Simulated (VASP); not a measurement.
Wanted: the native input for a VASP 6.6.1 run.

- Task: single point
- Functional: PBE
- Potentials or basis: VASP PAW PBE potentials, release 64 (Ga_d, Sb, Se)
- Cutoff: 500 eV
- k mesh: 3 × 3 × 1
- Occupations: gaussian, width 0.15 eV
- Spin: no spin polarisation
- Dipole correction: no
- Further INCAR settings: ALGO = Normal; EDIFF = 1e-06; NBANDS = 44

The structure of Ga3SbSe4 lies in POSCAR:

```
Ga3SbSe4
1.0
    4.0670935792      0.0000000000      0.0000000000
    0.0000000000      4.0670935792      0.0000000000
    0.0000000000      0.0000000000     14.0711919551
Ga Sb Se
3 1 4
Direct
    0.5000000000      0.5000000000      0.7340223423
    0.0000000000      0.0000000000      0.5000000000
    0.5000000000      0.5000000000      0.2659776577
    0.0000000000      0.0000000000      0.0000000000
    0.0000000000      0.5000000000      0.6165852859
    0.5000000000      0.0000000000      0.3834147141
    0.0000000000      0.5000000000      0.1572679581
    0.5000000000      0.0000000000      0.8427320419
```

The cell was generated, and may not be a known phase.

The input as run:

INCAR

```
PREC     = Accurate       # precision mode
ENCUT    = 500            # plane-wave cutoff, eV
EDIFF    = 1E-6           # SCF threshold, eV
ISMEAR   = 0              # smearing method
SIGMA    = 0.15           # smearing width, eV
LREAL    = False          # projectors in reciprocal space
LASPH    = True           # aspherical terms in the spheres
NELM     = 120            # most SCF steps
ALGO     = Normal         # electronic algorithm
ISIF     = 2              # what is computed and relaxed
LWAVE    = False          # write WAVECAR
LCHARG   = True           # write CHGCAR
GGA      = PE             # functional
LELF     = True           # ELF
LVHAR    = True         
NBANDS   = 44             # bands
GGA_COMPAT= False
```

KPOINTS

```
regular mesh
0
Gamma
  3 3 1
```

Potentials or basis: VASP PAW PBE potentials, release 64 (Ga_d, Sb, Se).

Run with:

```bash
$ cat potpaw_PBE.64/Ga_d/POTCAR potpaw_PBE.64/Sb/POTCAR potpaw_PBE.64/Se/POTCAR > POTCAR
$ mpirun -np 1 vasp_std > vasp.out
```

Results of the run:

The pressure is 0.0 GPa. The largest force is 0.041 eV/Å and the band gap on the k mesh is 0.68 eV.

Caveat: the k points lie up to 0.51 Å⁻¹ apart; spin-orbit coupling is left out, which moves the levels of the heavy elements.

Run time: 73 s on 1 thread of Intel Xeon 8481C, on a shared host, peak memory 0.3 GiB.
